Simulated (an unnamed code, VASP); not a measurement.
## Sc in VASP and in the unnamed code

```
Sc
1.0
     0.00000    1.92992    2.27050
     1.92992    0.00000    2.27050
     1.92992    1.92992    0.00000
Sc
1
Direct
  0.00000 0.00000 0.00000
```

Change from the starting cell: strain -0.1500 x Voigt [1, 1, 0, 0, 0, 0], atoms carried along.

Alike in both runs: task single point; functional PBEsol; k mesh 18 × 18 × 18; occupations gaussian, width 0.15 eV; no spin polarisation.

```csv
,VASP,unnamed code
version,VASP 6.6.1,unnamed code
potentials or method,"VASP PAW PBE potentials, release 64 (Sc_sv)","scalar-relativistic, plane waves, PAW"
plane-wave cutoff (eV),520,420
valence electrons in the cell,11,11
```

|  | VASP | unnamed code | unnamed code less VASP |
| --- | --- | --- | --- |
| gap on the k mesh at the Fermi level (eV) | none | none | - |
| pressure (GPa) | 29.6 | 29.4 | -0.19 |
| traceless stress, the component that is largest in VASP (GPa) | -4.00 | -3.90 | +0.094 |

VASP's potentials were made for PBE, not for PBEsol. A gap of «none» marks a metal or a gap that the smearing closes. Both programs put the cell under a high pressure, so it lies far from rest at this level.

Time and hardware:

|  | VASP | unnamed code |
| --- | --- | --- |
| wall time | not given | 3.6 s |
| run on | 1 core | 1 thread |
| processor | Intel Xeon 6975P-C (Granite Rapids) | Arm Neoverse V2 |
| launch command | `mpirun -np 1 vasp_std > vasp.out` | `dft run input.yaml --threads 1 --pin off --max-ram 2560MiB --backend cpu --events-out ev --progress --plain --runs-dir out` |

Each time is that of a single run on a shared host, so it is rough. A run may also have computed things that aren't shown. The unnamed code was a development build.
